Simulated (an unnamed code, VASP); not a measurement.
GaN in VASP and in the unnamed code

```
Ga N
1.0
     3.15537    0.00143   -0.04050
    -1.57644    2.74595   -0.00595
    -0.06596   -0.04928    5.21171
Ga N
2 2
Cartesian
  -0.0603 1.4936 5.0561
  1.6259 1.1319 2.6746
  -0.2356 1.8462 2.0735
  1.6465 0.8876 4.4350
```

Change from the starting cell: all atoms moved at random (sigma 0.15 Å a component), cell strained at random (sigma 0.01).

Alike in both runs: task single point; functional r2SCAN; k mesh 12 × 12 × 6; occupations gaussian, width 0.05 eV; no spin polarisation.

|  | VASP | unnamed code |
| --- | --- | --- |
| version | VASP 6.6.1 | unnamed code |
| potentials or method | VASP PAW PBE potentials, release 64 (Ga_d, N), cutoff 520 eV | scalar-relativistic, plane waves, PAW |
| valence electrons in the cell | 36 | 36 |

The unnamed code gave:

```
gap on the k mesh at the Fermi level (eV)                     : 1.42
least direct gap on the mesh (eV)                             : 1.42
pressure (GPa)                                                : 26.6
traceless stress, the component that is largest in VASP (GPa) : 27.75
rms of the force components (eV/Å)                            : 4.840
```

**Question.** What did VASP give for the same quantities?

**Answer.** gap on the k mesh at the Fermi level (eV): 1.41; least direct gap on the mesh (eV): 1.41; pressure (GPa): 27.5; traceless stress, the component that is largest in VASP (GPa): 27.95; rms of the force components (eV/Å): 4.887.

VASP's potentials were made for PBE, not for r2SCAN. Atom by atom the forces differ by 0.058 eV/Å (rms over components).

Cost of the runs:

- unnamed code: 51 s of wall time on 2 threads of a virtual AMD Turin (Zen 5), started by `dft run input.yaml --threads 2 --pin off --max-ram 5120MiB --backend cpu --events-out ev --progress --plain --runs-dir out`.

Each run was timed once on a host shared with other jobs, which can slow it. A time includes anything else that the run computed. The unnamed code was a development build. These times show the scale of the cost.
